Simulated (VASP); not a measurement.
Input of a VASP 6.6.1 run:

File POSCAR:

```
CdTe
1.0
    0.0163997756      3.2799551159      3.2799551159
    3.2799551159      0.0163997756      3.2799551159
    3.2963548915      3.2963548915      0.0000000000
Cd Te
1 1
Direct
    0.0009837482      0.0009837482     -0.0009837482
    0.2490162518      0.2490162518      0.2509837482
```

INCAR.step1

```
SYSTEM = CdTe
PREC = Accurate
ENCUT = 520
EDIFF = 1E-5
ISMEAR = 0
SIGMA = 0.01
LREAL = .False.
LASPH = .True.
NELM = 80
ALGO = Normal
ISIF = 2
LWAVE = .True.
LCHARG = .False.
GGA = PE
NBANDS = 16
```

The input INCAR.step2:

```
SYSTEM = CdTe
PREC = Accurate
ENCUT = 520
EDIFF = 1E-7
ISMEAR = 0
SIGMA = 0.01
LREAL = .False.
LASPH = .True.
NELM = 80
ALGO = Normal
ISIF = 2
LWAVE = .False.
LCHARG = .False.
GGA = PE
LHFCALC = .True.
HFSCREEN = 0.2079
PRECFOCK = Normal
ISTART = 1
NBANDS = 16
```

Contents of KPOINTS:

```
regular mesh
0
Gamma
  4 4 4
  0 0 0
```

Potentials or basis: VASP PAW PBE potentials, release 64 (Cd, Te).

The run is started by

```bash
$ cat potpaw_PBE.64/Cd/POTCAR potpaw_PBE.64/Te/POTCAR > POTCAR
$ cp INCAR.step1 INCAR
$ mpirun -np 1 vasp_std > vasp.out
$ cp INCAR.step2 INCAR
$ mpirun -np 1 vasp_std > vasp.out
```

Q: Predict the band gap on the k mesh.

A: 1.42 eV.

Q: Estimate the pressure.

A: 0.2 GPa.

Stress tensor (GPa, compression positive):
```
 0.25 -0.20  0.00
-0.20  0.25  0.00
 0.00  0.00  0.24
```

Caveat: the cell differs from its parent crystal (shear xy strain +1.0%); the PAW data sets were made with another functional, which shifts forces and pressure a little; spin-orbit coupling is left out, which moves the levels of the heavy elements.

Timing: a run of the HSE06 single point behind this (2 atoms in its input) took 34 min (wall time) on one MPI rank of Intel Xeon Platinum 8488C (Sapphire Rapids). The host was shared, so the time is rough.
